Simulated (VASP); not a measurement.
Runs of VASP 6.6.1 on AcSiAg. The structure is that of space group P-6m2 (No. 187), or close to it. The cells are those of the table. 

```csv
task,cell,k mesh,cutoff (eV),gap on the mesh (eV),pressure (GPa),relaxed volume (Å³/atom)
relaxation of shape and atoms at fixed volume,"relaxed from a = 4.419, b = 4.419, c = 4.372 Å, angles 90.0, 90.0, 120.0°, 3 atoms",8 × 8 × 8,600,none,0.2,24.65
relaxation of shape and atoms at fixed volume,"relaxed from a = 4.422, b = 4.422, c = 4.384 Å, angles 90.0, 90.0, 120.0°, 3 atoms",8 × 8 × 8,600,none,-0.1,24.75
single point,"a = 4.417, b = 4.417, c = 4.378 Å, angles 90.0, 90.0, 120.0°, 3 atoms",8 × 8 × 8,520,none,0.2,-
single point,"a = 4.422, b = 4.422, c = 4.384 Å, angles 90.0, 90.0, 120.0°, 3 atoms",8 × 8 × 8,520,none,-0.1,-
single point,"a = 4.592, b = 4.592, c = 4.946 Å, angles 90.0, 90.0, 120.0°, 3 atoms",6 × 6 × 4,520,none,(a),-
```

Alike in all rows: level PBEsol; potentials or basis VASP PAW PBE potentials, release 64 (Ac, Ag, Si); no spin polarisation; smearing gaussian 0.05 eV.

**Question.** Fill in the values left out.

**Answer.** (a) -9.5.

Caveats: the PAW data sets were made with another functional, which shifts forces and pressure a little; spin-orbit coupling is left out, which moves the levels of the heavy elements; the cell stands under tension (at least some runs).

A k mesh can miss the band edges, and the runs leave out spin-orbit coupling on Ac, Ag.

A gap of «none» marks levels without a gap at the run's occupations.

Wall-clock times with 3 atoms in the input: PBEsol cell relaxation (2 runs), 84 s to 2.1 min each; PBEsol single point (3 runs), 56 s to 2 min each. They ran on one MPI rank of Intel Xeon Platinum 8488C (Sapphire Rapids). Launch command: `mpirun -np 1 vasp_std > vasp.out`. Each time covers all that its run computed. The hosts were shared with other jobs, which can slow a run.
